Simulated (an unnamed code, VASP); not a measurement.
**OsRh in VASP and in the unnamed code**

```
CELL_PARAMETERS angstrom
3.07571 0.00000 0.00000
0.00000 3.07571 0.00000
0.00000 0.00000 3.07571
ATOMIC_POSITIONS crystal
Os 0.00000 0.00000 0.00000
Rh 0.50000 0.50000 0.50000
```

Alike in both runs: functional PBE; k mesh 6 × 6 × 6; occupations gaussian, width 0.1 eV; no spin polarisation.

The unnamed code relaxed the structure, and its values are those at the end. VASP's run is a single point on that final structure, the one shown.

|  | VASP | unnamed code |
| --- | --- | --- |
| version | VASP 6.6.1 | unnamed code |
| potentials or method | VASP PAW PBE potentials, release 64 (Os, Rh_pv) | scalar-relativistic, plane waves, PAW |
| plane-wave cutoff (eV) | 520 | 420 |
| valence electrons in the cell | 23 | 33 |

The unnamed code gave:

| Property | Result |
| --- | --- |
| gap on the k mesh at the Fermi level (eV) | none |
| pressure (GPa) | -0.1 |

Task: Which values does VASP return?

Result: gap on the k mesh at the Fermi level (eV): none; pressure (GPa): 0.0.

A gap of «none» marks a metal or a gap that the smearing closes. The functional is the same, so the differences come from potentials, cutoffs and numerics. VASP's potentials hold 23 valence electrons a cell and the unnamed code's 33, so a difference there can come from the potentials and not from the codes.

Neither program's run includes spin-orbit coupling.

Time and hardware:

- unnamed code: 2.8 s of wall time on 1 thread of an Intel Xeon 6975P-C (Granite Rapids), started by `dft run input.yaml --threads 1 --pin off --max-ram 2560MiB --backend cpu --events-out ev --progress --plain --runs-dir out`.

Each time is that of a single run on a shared host, so it is rough. The unnamed code's time covers its whole relaxation, of 5 steps. The unnamed code was a development build. These times show the scale of the cost.
